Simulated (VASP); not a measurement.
Wanted: the native input for a VASP 6.6.1 run.

```yaml
Task: single point
Functional: LDA
Potentials_or_basis: VASP PAW LDA potentials, release 64 (Pb_d, Se)
Cutoff: 500 eV
k_mesh: 10 × 10 × 10
Occupations: gaussian, width 0.01 eV
Spin: no spin polarisation
Dipole_correction: no
Further_INCAR_settings: ALGO = Normal; EDIFF = 1e-06; NBANDS = 17
```

The structure of PbSe lies in POSCAR:

```
PbSe
1.0
    0.0000000000      3.0214650850      3.0214650850
    3.0214650850      0.0000000000      3.0214650850
    3.0214650850      3.0214650850      0.0000000000
Pb Se
1 1
Direct
    0.0000000000      0.0000000000      0.0000000000
    0.5000000000      0.5000000000      0.5000000000
```

These files were run (other wordings do the same):

INCAR

```
PREC = Accurate
ENCUT = 500
EDIFF = 1E-6
ISMEAR = 0
SIGMA = 0.01
LREAL = False
LASPH = True
NELM = 120
ALGO = Normal
ISIF = 2
LWAVE = False
LCHARG = False
NBANDS = 17
GGA_COMPAT = False
```

KPOINTS

```
regular mesh
0
Gamma
  10 10 10
```

Potentials or basis: VASP PAW LDA potentials, release 64 (Pb_d, Se).

Launch:

```bash
$ cat potpaw_LDA.64/Pb_d/POTCAR potpaw_LDA.64/Se/POTCAR > POTCAR
$ mpirun -np 1 vasp_std > vasp.out
```

It gave:

```json
{"Pressure": "0.1 GPa", "Band gap on the k mesh": "0.03 eV"}
```

Caveat: spin-orbit coupling is left out, which moves the levels of the heavy elements.

It took 20 s on 1 thread of Intel Xeon 8481C, on a shared host, peak memory 0.18 GiB.
